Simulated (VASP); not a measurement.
# TiSi18N24 (a cell with a defect) in VASP: notebook, part 2 of 2

VASP 6.6.1. Earlier steps stand in the parts before.

## (3) Single point, PBE

The input, INCAR:

```
  PREC = Accurate
  ENCUT = 520
  EDIFF = 1E-6
  ISMEAR = -1
  SIGMA = 0.01
  LREAL = Auto
  LASPH = True
  NELM = 120
  ALGO = Normal
  ISIF = 2
  LWAVE = False
  LCHARG = True
  GGA = PE
  LELF = True
  LVHAR = True
  NBANDS = 129
  GGA_COMPAT = False
  ISYM = -1
```

The input, KPOINTS:

```
explicit points
1
Reciprocal
  0.25000000   0.25000000   0.25000000 1
```

The input, POSCAR:

```
TiSi18N24
1.0
    7.6633883341      0.0000000029      0.0000000000
   -3.8316941696      6.6366889750      0.0000000000
    0.0000000000      0.0000000000      8.7784169900
Si N Ti
18 24 1
Direct
    0.2316991001      0.8234950869      0.2489632556
    0.4057827879      0.2305484854      0.0850158052
    0.8237497230      0.5908989446      0.0845363656
    0.1744247172      0.4061713760      0.2486296158
    0.5923859731      0.7665036252      0.2481611450
    0.7664483336      0.1735643233      0.0842254621
    0.2302953116      0.8262768206      0.5812249761
    0.4060875355      0.2286227559      0.4143959272
    0.8221599376      0.5905932597      0.4135437840
    0.1709159880      0.4015599656      0.5808479893
    0.5960615771      0.7673738838      0.5805676012
    0.7679450974      0.1744529416      0.4135641892
    0.2301088642      0.8225273276      0.9195771894
    0.4016261387      0.2294221541      0.7526312621
    0.8265684357      0.5945387998      0.7523329817
    0.1760255586      0.4065237951      0.9197347258
    0.5920929446      0.7683677401      0.9187940272
    0.7678532623      0.1702715561      0.7520592380
    0.3330480666      0.6655297994      0.2470882008
    0.6651218894      0.3315500154      0.0861758032
    0.9688895061      0.6696075030      0.2498437529
    0.2964961786      0.9690667305      0.0838074343
    0.6712374635      0.7002920860      0.0825374112
    0.3269120141      0.2967433069      0.2506753773
    0.0291964143      0.3275087778      0.0833855297
    0.7014126182      0.0279176367      0.2493626616
    0.3329530791      0.6654886927      0.5832382216
    0.6651614320      0.3310974886      0.4155089336
    0.9650197249      0.6745307740      0.5811237305
    0.3059350117      0.9686637059      0.4135690704
    0.6631961455      0.6920330558      0.4124624699
    0.3227747112      0.2891938479      0.5812584181
    0.0291474132      0.3362589980      0.4129739216
    0.7104255651      0.0316268951      0.5807149223
    0.3329903609      0.6659608761      0.9177353557
    0.6648418367      0.3309681582      0.7499700968
    0.9688086614      0.6609331164      0.9199812129
    0.2874073309      0.9652119521      0.7523471457
    0.6757044473      0.7080785891      0.7518374998
    0.3351085055      0.3052423619      0.9208240549
    0.0330224817      0.3227436690      0.7523097723
    0.6918343237      0.0282074491      0.9198013069
   -0.0007787660     -0.0010736745      0.6665339494
```

Potentials or basis: VASP PAW PBE potentials, release 64 (Si, N, Ti_sv).

On the command line:

```console
> cat potpaw_PBE.64/Si/POTCAR potpaw_PBE.64/N/POTCAR potpaw_PBE.64/Ti_sv/POTCAR > POTCAR
> mpirun -np 1 vasp_std > vasp.out
```

Run time: 5.9 min. Hardware: 1 thread of Intel Xeon 8259CL, shared host; peak memory 0.55 GiB.

The run converged. Its results:

| Quantity | Value |
| --- | --- |
| Free energy | -346.7624 eV |
| Pressure | 2.0 GPa |
| Largest force | 0.023 eV/Å |

Forces in eV/Å, atoms in the order of the input:
```
Si  -0.006 -0.005  0.008
Si   0.002  0.001  0.004
Si  -0.009  0.000 -0.001
Si   0.005  0.000  0.005
Si  -0.003  0.002  0.009
Si  -0.006  0.003  0.004
Si  -0.008  0.000 -0.001
Si  -0.001 -0.007  0.001
Si  -0.008 -0.007  0.005
Si   0.007  0.005 -0.003
Si   0.001  0.000 -0.006
Si  -0.007 -0.004 -0.001
Si   0.002  0.004 -0.003
Si   0.014  0.003 -0.002
Si  -0.004  0.022 -0.006
Si   0.001  0.002 -0.003
Si  -0.002  0.005  0.001
Si  -0.007  0.007 -0.003
N    0.000  0.003 -0.004
N    0.001 -0.005 -0.001
N    0.008  0.005 -0.004
N    0.000  0.006 -0.002
N    0.007 -0.003 -0.002
N   -0.002 -0.001  0.000
N    0.003 -0.003 -0.002
N    0.005  0.000 -0.003
N   -0.003  0.000  0.001
N    0.002  0.005 -0.003
N    0.008 -0.003 -0.007
N    0.000  0.006 -0.002
N    0.005  0.002  0.006
N   -0.002  0.002  0.004
N    0.002 -0.001  0.006
N    0.001  0.001  0.006
N   -0.001  0.000  0.002
N   -0.002 -0.006  0.003
N    0.002 -0.004  0.007
N    0.003 -0.004  0.005
N   -0.004 -0.009  0.001
N   -0.005 -0.008 -0.011
N   -0.005 -0.006  0.003
N    0.009 -0.005 -0.004
Ti  -0.003 -0.002 -0.005
```

Stress tensor (GPa, compression positive):
```
-0.31  0.13 -0.05
 0.13  0.19 -0.21
-0.05 -0.21  6.06
```

Levels at points of the mesh, in eV from the Fermi level:
| k point | band 100 | band 101 | band 102 | band 103 | band 104 | band 105 |
| --- | --- | --- | --- | --- | --- | --- |
| (0.25, 0.25, 0.25) | -4.01 | -0.33 | -0.27 | 0.28 | 1.11 | 1.24 |

## (4) Single point, PBE

The input, INCAR:

```
SYSTEM = TiSi18N24
  PREC = Accurate
  ENCUT = 520
  EDIFF = 1E-6
  ISMEAR = -1
  SIGMA = 0.01
  LREAL = Auto
  LASPH = .TRUE.
  NELM = 120
  ALGO = Normal
  ISIF = 2
  LWAVE = .FALSE.
  LCHARG = .TRUE.
  GGA = PE
  LELF = .TRUE.
  LVHAR = .TRUE.
  NBANDS = 129
  NELECT = 202.0
  GGA_COMPAT = .FALSE.
  ISYM = -1
```

KPOINTS is that of step 3.

The input, POSCAR:

```
TiSi18N24
1.0
    7.6633883341      0.0000000029      0.0000000000
   -3.8316941696      6.6366889750      0.0000000000
    0.0000000000      0.0000000000      8.7784169900
Si N Ti
18 24 1
Direct
    0.2308012717      0.8242455900      0.2485584769
    0.4057004356      0.2307769084      0.0854888906
    0.8230926054      0.5918608365      0.0850844102
    0.1749206444      0.4070863442      0.2485904003
    0.5923104424      0.7681711909      0.2481688214
    0.7672520714      0.1747199781      0.0851183013
    0.2347947306      0.8259909299      0.5804325902
    0.4057484230      0.2299280485      0.4148102702
    0.8224330804      0.5921658821      0.4143294195
    0.1728274352      0.4092465028      0.5805906277
    0.5894596331      0.7636993338      0.5798747968
    0.7683377901      0.1754148631      0.4144541834
    0.2296648697      0.8235296829      0.9192206003
    0.4085775307      0.2352509310      0.7537879444
    0.8251952037      0.5896924511      0.7530999455
    0.1755854405      0.4067816053      0.9193308367
    0.5922440773      0.7690083063      0.9188606692
    0.7632176480      0.1729290772      0.7532575551
    0.3329125567      0.6667840047      0.2492258900
    0.6651113895      0.3321785335      0.0844121423
    0.9682068274      0.6690102366      0.2508301357
    0.2976102269      0.9694569972      0.0828728869
    0.6694985219      0.7000221563      0.0823510637
    0.3284831598      0.2988897904      0.2513140781
    0.0298459725      0.3299690103      0.0828452645
    0.7004281027      0.0294947540      0.2507954943
    0.3326155196      0.6667295049      0.5857801269
    0.6652090023      0.3321899365      0.4215964738
    0.9684758889      0.6848503567      0.5844824027
    0.3017281506      0.9694319785      0.4162159031
    0.6655037650      0.6960923816      0.4156411206
    0.3129445608      0.2836361450      0.5853490001
    0.0299590129      0.3341992958      0.4160783071
    0.7165607746      0.0292374263      0.5845658818
    0.3327762219      0.6667404060      0.9120837379
    0.6654113997      0.3322099465      0.7479602522
    0.9680374452      0.6647911203      0.9176017205
    0.2814646801      0.9696962910      0.7491184387
    0.6850884092      0.7153343165      0.7483385564
    0.3325015861      0.3028158054      0.9180112226
    0.0295178289      0.3140927727      0.7492084676
    0.6962997894      0.0295084321      0.9174755733
   -0.0010084556     -0.0005498477      0.6668894446
```

On the command line:

```console
> cat potpaw_PBE.64/Si/POTCAR potpaw_PBE.64/N/POTCAR potpaw_PBE.64/Ti_sv/POTCAR > POTCAR
> mpirun -np 1 vasp_std > vasp.out
```

Run time: 10 min. Hardware: 1 thread of Intel Xeon 8259CL, shared host; peak memory 0.57 GiB.

Results (log left out):

| Property | Result |
| --- | --- |
| Free energy | -366.3781 eV |
| Largest force | 0.015 eV/Å |

Forces in eV/Å, atoms in the order of the input:
```
Si  -0.008 -0.002  0.003
Si   0.002 -0.004 -0.003
Si  -0.004  0.002 -0.003
Si   0.005 -0.002  0.004
Si   0.002  0.006  0.003
Si   0.002  0.004 -0.003
Si  -0.008 -0.002  0.002
Si   0.001 -0.005  0.004
Si  -0.003  0.001  0.003
Si   0.004 -0.003  0.001
Si  -0.003  0.004  0.004
Si   0.001  0.002  0.002
Si  -0.001 -0.001  0.001
Si   0.003 -0.009 -0.001
Si  -0.011  0.001 -0.001
Si   0.005 -0.003 -0.002
Si  -0.001  0.004 -0.002
Si   0.007  0.003  0.000
N    0.002 -0.002  0.002
N    0.000 -0.002  0.003
N    0.004  0.008 -0.003
N   -0.006  0.010  0.002
N    0.012 -0.001  0.002
N   -0.012  0.001 -0.001
N   -0.009 -0.011  0.001
N    0.005 -0.010 -0.001
N    0.000 -0.002 -0.001
N    0.000  0.002  0.005
N    0.007 -0.008 -0.003
N    0.001  0.003 -0.001
N   -0.001 -0.001  0.000
N    0.004  0.007 -0.004
N    0.001 -0.002 -0.001
N   -0.010  0.000 -0.003
N    0.002  0.000 -0.005
N   -0.001  0.002 -0.003
N    0.003  0.003  0.002
N    0.010  0.002  0.002
N   -0.004 -0.010  0.002
N   -0.005  0.004  0.002
N   -0.004  0.008  0.001
N   -0.002 -0.004  0.001
Ti   0.009  0.006 -0.010
```

Levels at points of the mesh, in eV from the Fermi level:
```tsv
k point	band 97	band 98	band 99	band 100	band 101	band 102	band 103	band 104	band 105	band 106
(0.25, 0.25, 0.25)	-2.77	-2.47	-2.39	-2.28	0.00	0.00	0.37	1.72	1.80	2.92
```

Caveat: the cell carries a net charge on a neutralising background, which shifts energy and pressure; the cell is charged against a uniform background, so pressure and absolute levels hang on convention.
